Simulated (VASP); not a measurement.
Here is a VASP 6.6.1 calculation.

INCAR

```
SYSTEM = YN
ALGO = Normal ; EDIFF = 1E-6
ENCUT = 600 ; GGA = RE
GGA_COMPAT = .False. ; ISIF = 2
ISMEAR = -1 ; IVDW = 12
LASPH = .True. ; LCHARG = .True.
LELF = .True. ; LREAL = .False.
LVHAR = .True. ; LWAVE = .False.
NBANDS = 15 ; NELM = 120
PREC = Accurate ; SIGMA = 0.05
```

KPOINTS

```
k-points
0
Gamma
  9 9 9
  0 0 0
```

Contents of POSCAR:

```
YN
1.0
    0.0000000000      2.4301627029      2.4301627029
    2.4301627029      0.0000000000      2.4301627029
    2.4301627029      2.4301627029      0.0000000000
Y N
1 1
Direct
    0.0000000000      0.0000000000      0.0000000000
    0.5000000000      0.5000000000      0.5000000000
```

Potentials or basis: VASP PAW PBE potentials, release 64 (Y_sv, N).

Run with:

```sh
$ cat potpaw_PBE.64/Y_sv/POTCAR potpaw_PBE.64/N/POTCAR > POTCAR
$ mpirun -np 1 vasp_std > vasp.out
```

**Question.** What does it give for the dispersion energy per atom?

**Answer.** -0.605 eV.

**Question.** Estimate the pressure.

**Answer.** -0.2 GPa.

**Question.** Predict the band gap on the k mesh.

**Answer.** 0.25 eV (least direct gap 0.65 eV).

Caveat: the PAW data sets were made with another functional, which shifts forces and pressure a little; an odd mesh through Γ misses points on the zone boundary, where band edges can lie.

The revPBE+D3(BJ) single point behind this (2 atoms in its input) took 15 s of wall time on one MPI rank of Intel Xeon 6975P-C (Granite Rapids). The host was shared with other jobs, which can slow a run.
